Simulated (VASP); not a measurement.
A run of VASP 6.6.1 is set up as follows.

INCAR

```
ALGO = Normal ; EDIFF = 1E-6
ENCUT = 600 ; GGA = PE
GGA_COMPAT = False ; ISIF = 2
ISMEAR = 0 ; LASPH = True
LCHARG = False ; LREAL = False
LWAVE = False ; NBANDS = 31
NELM = 120 ; PREC = Accurate
SIGMA = 0.15
```

KPOINTS

```
k-points
0
Gamma
  3 3 3
```

Contents of POSCAR:

```
BeCd2S3
1.0
    3.3679541449     -4.6780383610      0.0000000000
    3.3679541449      4.6780383610      0.0000000000
    0.0000000000      0.0000000000      4.3052437078
Be Cd S
1 2 3
Direct
    0.5000000000      0.5000000000      0.0000000000
    0.0000000000      0.5000000000      0.5000000000
    0.5000000000      0.0000000000      0.5000000000
    0.3007075984      0.6992924016      0.0000000000
    0.6992924016      0.3007075984      0.0000000000
    0.0000000000      0.0000000000      0.5000000000
```

Potentials or basis: VASP PAW PBE potentials, release 64 (Be, Cd, S).

The run is started by

```console
$ cat potpaw_PBE.64/Be/POTCAR potpaw_PBE.64/Cd/POTCAR potpaw_PBE.64/S/POTCAR > POTCAR
$ mpirun -np 1 vasp_std > vasp.out
```

(1) Estimate the band gap on the k mesh.

(2) Estimate the largest force.

(3) What does it give for the pressure?

Results:

(1) zero (filled and empty bands touch).

(2) 0.021 eV/Å.

(3) 0.2 GPa.

Caveat: the k points lie up to 0.49 Å⁻¹ apart; semilocal functionals underestimate gaps, and a narrow one can read as zero.

Time and hardware: the PBE single point behind this (6 atoms in its input) took 86 s of wall time on one MPI rank of Intel Xeon 8259CL. The host was shared, so the time is rough.
